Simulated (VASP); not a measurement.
The system is HfO2.

```
Hf O
1.0
     5.21946    0.00000    0.00000
     0.00000    5.00476    0.00000
     0.00000    0.00000    5.03269
Hf O
4 8
Direct
  0.03301 0.26748 0.24144
  0.46699 0.26748 0.74144
  0.53301 0.73252 0.24144
  0.96699 0.73252 0.74144
  0.36787 0.07135 0.37927
  0.13213 0.07135 0.87927
  0.73395 0.46012 0.49229
  0.76605 0.46012 0.99229
  0.26605 0.53988 0.99229
  0.23395 0.53988 0.49229
  0.86787 0.92865 0.37927
  0.63213 0.92865 0.87927
```

```yaml
Program: VASP 6.6.1
Task: relaxation of cell and atoms
Functional: RPBE
Potentials_or_basis: VASP PAW PBE potentials, release 64 (Hf_pv, O)
Cutoff: 600 eV
k_mesh: 4 × 4 × 4
Occupations: gaussian, width 0.1 eV
Spin: no spin polarisation
```

At the start: pressure 11.1 GPa; volume 10.96 Å³/atom.

Question: Where does the relaxation end?

Answer: Over 11 steps the energy falls by 17.2 meV/atom and the volume is 11.49 Å³/atom (+4.9 %); space group Pca2_1 (No. 29, to 0.1 Å) before and after.

The path:
| step | energy change (eV) | largest force (eV/Å) | pressure (GPa) | volume (Å³) |
| --- | --- | --- | --- | --- |
| 1 | 0.0000 | 0.0871 | 11.09 | 131.46 |
| 2 | 0.2080 | 0.3762 | -13.12 | 146.43 |
| 3 | -0.1932 | 0.1463 | -0.14 | 137.35 |
| 4 | -0.1932 | 0.1428 | 0.04 | 137.23 |
| 5 | -0.1961 | 0.1013 | 0.06 | 137.36 |
| 6 | -0.1961 | 0.1012 | 0.06 | 137.36 |
| 7 | -0.1991 | 0.0677 | -0.03 | 137.51 |
| 8 | -0.2019 | 0.0730 | -0.21 | 137.84 |
| 9 | -0.2043 | 0.0559 | 0.31 | 137.66 |
| 10 | -0.2045 | 0.0563 | 0.55 | 137.57 |
| 11 | -0.2060 | 0.0398 | 0.18 | 137.86 |

Final structure:
```
Hf O
1.0
     5.31892    0.00000    0.00000
     0.00000    5.07398    0.00000
     0.00000    0.00000    5.10819
Hf O
4 8
Cartesian
  0.1846 1.3513 1.2211
  2.4748 1.3513 3.7752
  2.8441 3.7227 1.2211
  5.1343 3.7227 3.7752
  1.9506 0.3414 1.9494
  0.7089 0.3414 4.5035
  3.8723 2.3543 2.5149
  4.1060 2.3543 5.0690
  1.4466 2.7197 5.0690
  1.2129 2.7197 2.5149
  4.6100 4.7326 1.9494
  3.3683 4.7326 4.5035
```

Caveat: the PAW data sets were made with another functional, which shifts forces and pressure a little; the relaxation stopped at a loose force limit of 0.05 eV/Å, so its end isn't a converged minimum.

The RPBE cell relaxation behind this (12 atoms in its input) took 26 min on one MPI rank of Intel Xeon 8259CL. Command: `mpirun -np 1 vasp_std > vasp.out`. The host was shared with other jobs, which can slow a run.
